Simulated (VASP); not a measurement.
**Ga2O3: relaxation of the atoms with PBEsol**

Crystal: Ga2O3.

```
Ga O
1.0
     6.10700   -1.51855    0.00000
     6.10700    1.51855    0.00000
    -1.38599    0.00000    5.63001
Ga O
4 6
Direct
  0.09050 0.09050 0.79460
  0.90950 0.90950 0.20540
  0.65866 0.65866 0.31402
  0.34134 0.34134 0.68598
  0.16450 0.16450 0.10980
  0.83550 0.83550 0.89020
  0.17330 0.17330 0.56320
  0.82670 0.82670 0.43680
  0.49590 0.49590 0.25660
  0.50410 0.50410 0.74340
```

```json
{"Program": "VASP 6.6.1", "Task": "relaxation of the atoms", "Functional": "PBEsol", "Potentials or basis": "VASP PAW PBE potentials, release 64 (Ga_d, O)", "Cutoff": "520 eV", "k mesh": "6 × 6 × 4", "Occupations": "gaussian, width 0.01 eV", "Spin": "no spin polarisation", "Dipole correction": "no", "Further INCAR settings": "ALGO = Normal; EDIFF = 1e-06; IBRION = 2; EDIFFG = -0.005; NSW = 100"}
```

```
Energy gained by relaxing    : 0.4 meV/atom
Ionic steps                  : 17
Pressure after relaxing      : 2.2 GPa
Largest force after relaxing : 0.004 eV/Å
Band gap on the k mesh       : 2.33 eV (least direct gap 2.34 eV)
```

Forces in eV/Å, atoms in the order of the input:
```
Ga   0.000  0.000  0.002
Ga   0.000  0.000 -0.002
Ga   0.004  0.000  0.000
Ga  -0.004  0.000  0.000
O    0.003  0.000 -0.001
O   -0.003  0.000  0.001
O    0.000  0.000 -0.001
O    0.000  0.000  0.001
O   -0.004  0.000  0.000
O    0.004  0.000  0.000
```

Stress tensor (GPa, compression positive):
```
2.15 0.00 0.15
0.00 2.43 0.00
0.15 0.00 2.15
```

The path:
| step | energy change (eV) | largest force (eV/Å) | pressure (GPa) |
| --- | --- | --- | --- |
| 1 | 0.0000 | 0.1138 | 2.74 |
| 2 | -0.0018 | 0.1047 | 2.64 |
| 3 | -0.0018 | 0.1043 | 2.63 |
| 4 | -0.0027 | 0.0526 | 2.50 |
| 5 | -0.0029 | 0.0702 | 2.39 |
| 6 | -0.0035 | 0.0476 | 2.32 |
| 7 | -0.0037 | 0.0462 | 2.21 |
| 8 | -0.0037 | 0.0418 | 2.25 |
| 9 | -0.0039 | 0.0363 | 2.26 |
| 10 | -0.0040 | 0.0334 | 2.26 |
| 11 | -0.0041 | 0.0131 | 2.28 |
| 12 | -0.0041 | 0.0146 | 2.28 |
| 13 | -0.0042 | 0.0100 | 2.27 |
| 14 | -0.0042 | 0.0101 | 2.27 |
| 15 | -0.0042 | 0.0075 | 2.26 |
| 16 | -0.0042 | 0.0092 | 2.24 |
| 17 | -0.0042 | 0.0043 | 2.24 |

Final structure:
```yaml
crystal:
  lattice:
    - [6.10700, -1.51855, 0.00000]
    - [6.10700, 1.51855, 0.00000]
    - [-1.38599, 0.00000, 5.63001]
  atoms:
    - { symbol: Ga, position: [0.09103, 0.09103, 0.79539] }
    - { symbol: Ga, position: [0.90897, 0.90897, 0.20461] }
    - { symbol: Ga, position: [0.65883, 0.65883, 0.31388] }
    - { symbol: Ga, position: [0.34117, 0.34117, 0.68612] }
    - { symbol: O, position: [0.16670, 0.16670, 0.10933] }
    - { symbol: O, position: [0.83330, 0.83330, 0.89067] }
    - { symbol: O, position: [0.17279, 0.17279, 0.56166] }
    - { symbol: O, position: [0.82721, 0.82721, 0.43834] }
    - { symbol: O, position: [0.49625, 0.49625, 0.25510] }
    - { symbol: O, position: [0.50375, 0.50375, 0.74490] }
```

Levels at points of the mesh, in eV from the valence-band top:
```csv
k point,band 41,band 42,band 43,band 44,band 45,band 46,band 47,band 48
"(0.00, 0.00, 0.00)",-0.67,-0.48,-0.28,-0.01,2.33,5.61,6.62,6.69
"(0.50, 0.00, 0.00)",-0.76,-0.72,-0.46,-0.11,5.55,6.43,7.16,7.43
"(0.50, 0.50, 0.00)",-0.68,-0.66,-0.40,-0.15,4.53,4.77,5.69,6.48
"(0.00, 0.00, 0.50)",-0.70,-0.64,-0.48,-0.30,4.72,4.83,6.69,7.12
"(0.50, 0.00, 0.50)",-1.09,-1.08,-0.74,-0.66,6.84,6.86,7.76,7.93
"(0.50, 0.50, 0.50)",-0.66,-0.59,-0.57,0.00,5.13,5.24,6.19,6.47
```

Run time: 29 min on 1 thread of AMD EPYC 9R45 96-Core Processor (Zen 5), with other jobs on the host, peak memory 0.42 GiB.

Caveat: the PAW data sets were made with another functional, which shifts forces and pressure a little. A k mesh can miss the band edges.
